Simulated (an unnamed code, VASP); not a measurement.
## Al3B2As in VASP and in the unnamed code

```
Al B As
1.0
     1.65922   -6.78213    0.00000
     1.65922    6.78213    0.00000
     0.00000    0.00000    3.93886
Al B As
3 2 1
Direct
  0.15978 0.84022 0.00000
  0.84022 0.15978 0.00000
  0.00000 0.00000 0.50000
  0.00000 0.50000 0.50000
  0.50000 0.00000 0.50000
  0.50000 0.50000 0.00000
```

Change from the starting cell: species swapped into the LaNi3Rh2 type (Cmmm, No. 65).

Alike in both runs: functional PBE; k mesh 6 × 6 × 4; occupations gaussian, width 0.1 eV; no spin polarisation.

The unnamed code relaxed the structure, and its values are those at the end. VASP's run is a single point on that final structure, the one shown.

|  | VASP | unnamed code |
| --- | --- | --- |
| version | VASP 6.6.1 | unnamed code |
| potentials or method | VASP PAW PBE potentials, release 64 (Al, B, As) | scalar-relativistic, plane waves, PAW |
| plane-wave cutoff (eV) | 520 | 420 |
| valence electrons in the cell | 20 | 30 |

VASP gave:

- gap on the k mesh at the Fermi level (eV): none
- pressure (GPa): 0.1

Which values does the unnamed code return?

gap on the k mesh at the Fermi level (eV): none; pressure (GPa): 0.0.

A gap of «none» marks a metal or a gap that the smearing closes. With one functional, cell and mesh, what is left measures potentials, basis and numerics. VASP's potentials hold 20 valence electrons a cell and the unnamed code's 30, so a difference there can come from the potentials and not from the codes.

The k mesh is coarse, so the values compare programs but aren't converged.

Run times:

- unnamed code: 56 s of wall time on 1 thread of an Arm Neoverse V1, started by `dft run input.yaml --threads 1 --pin off --max-ram 2560MiB --backend cpu --events-out ev --progress --plain --runs-dir out`.

Each run was timed once on a shared host, so it is rough. The unnamed code's time covers its whole relaxation, of 10 steps. The unnamed code was a development build.
